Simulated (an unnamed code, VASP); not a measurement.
# BAsH2 in VASP and in the unnamed code

```
B As H
1.0
     3.12700    0.00000    0.00000
    -1.56350    2.70806    0.00000
     0.00000    0.00000   32.00000
B As H
1 1 2
Cartesian
  0.0000 1.8054 16.3382
  1.5635 0.9027 15.6796
  0.0000 1.8054 17.6697
  1.5635 0.9027 13.9957
```

Alike in both runs: task single point; functional PBE; dispersion D3(BJ); k mesh 9 × 9 × 1; occupations gaussian, width 0.02 eV; no spin polarisation.

```csv
,VASP,unnamed code
version,VASP 6.6.1,unnamed code
potentials or method,"VASP PAW PBE potentials, release 64 (B, As, H)","scalar-relativistic, plane waves, PAW"
plane-wave cutoff (eV),420,420
valence electrons in the cell,10,20
```

```tsv
	VASP	unnamed code	unnamed code less VASP
gap on the k mesh at the Fermi level (eV)	1.93	1.94	+0.008
least direct gap on the mesh (eV)	1.93	1.94	+0.008
rms of the force components (eV/Å)	1.118	1.111	-0.0069
```

Atom by atom the forces differ by 0.025 eV/Å (rms over components). VASP's potentials hold 10 valence electrons a cell and the unnamed code's 20, so a difference there can come from the potentials and not from the codes.

How long it took:

- unnamed code: 9.8 s of wall time on 1 thread of an Arm Neoverse N1, started by `dft run input.yaml --threads 1 --pin off --max-ram 3072MiB --backend cpu --events-out ev --progress --plain --runs-dir out`.

Each time is that of a single run on a host shared with other jobs, which can slow it. A run may also have computed things that aren't shown. The unnamed code was a development build. These times show the scale of the cost.
